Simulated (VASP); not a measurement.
## C: elastic constants with PBEsol

Crystal: C.

```xyz
2
Lattice="0.0000 1.7504 1.7504 1.7504 0.0000 1.7504 1.7504 1.7504 0.0000" Properties=species:S:1:pos:R:3 pbc="T T T"
C     1.7504    1.7504    1.7504
C     2.6257    2.6257    2.6257
```

| Item | Value |
| --- | --- |
| Program | VASP 6.6.1 |
| Task | elastic constants |
| Functional | PBEsol |
| Potentials or basis | VASP PAW PBE potentials, release 64 (C) |
| Cutoff | 600 eV |
| k mesh | 12 × 12 × 12 |
| Occupations | gaussian, width 0.01 eV |
| Spin | no spin polarisation |
| Dipole correction | no |
| Ions in elastic constants | relaxed |
| Further INCAR settings | ALGO = Normal; EDIFF = 1e-08; IBRION = 6; POTIM = 0.015; NSW = 1; ISIF = 3 |

```
Elastic constants C11, C12, C44 : 1178, 205, 634 GPa
Voigt bulk modulus              : 530 GPa
Highest phonon frequency at Γ   : 1370 cm⁻¹
```

Phonon frequencies in cm⁻¹ (negative: imaginary):
```
              q point           frequencies
(0.000, 0.000, 0.000)  0 0 0 1370 1370 1370
```

Elastic tensor in Voigt notation (GPa, in the Cartesian axes of the cell as first typed):
```
1178  205  205    0    0    0
 205 1178  205    0    0    0
 205  205 1178    0    0    0
   0    0    0  634    0    0
   0    0    0    0  634    0
   0    0    0    0    0  634
```

Clamped-ion elastic tensor (GPa):
```
1178  205  205    0    0    0
 205 1178  205    0    0    0
 205  205 1178    0    0    0
   0    0    0  650    0    0
   0    0    0    0  650    0
   0    0    0    0    0  650
```

It took 2.9 min on 1 thread of Intel(R) Xeon(R) Platinum 8488C (Sapphire Rapids), with other jobs on the host, peak memory 0.19 GiB.

Note on the elastic constants: the cell is under a pressure of 22.6 GPa, the mean of the first three numbers on the first "in kB" line of OUTCAR. By convention, VASP's IBRION = 6 tables give the curvature of the energy in logarithmic strain, while the moduli and stability follow from the slopes of stress against strain. In a stressed cell the two differ by the pressure in the nine constants of the upper-left block (C11, C12, …, C33). So 22.6 GPa was added to those nine, and the others, such as C44, are unchanged. That makes C11 1178 GPa in place of 1156, and the Voigt bulk modulus 530 GPa in place of 507.

Caveat: the cell is under stress, which shifts elastic constants; the PAW data sets were made with another functional, which shifts forces and pressure a little.
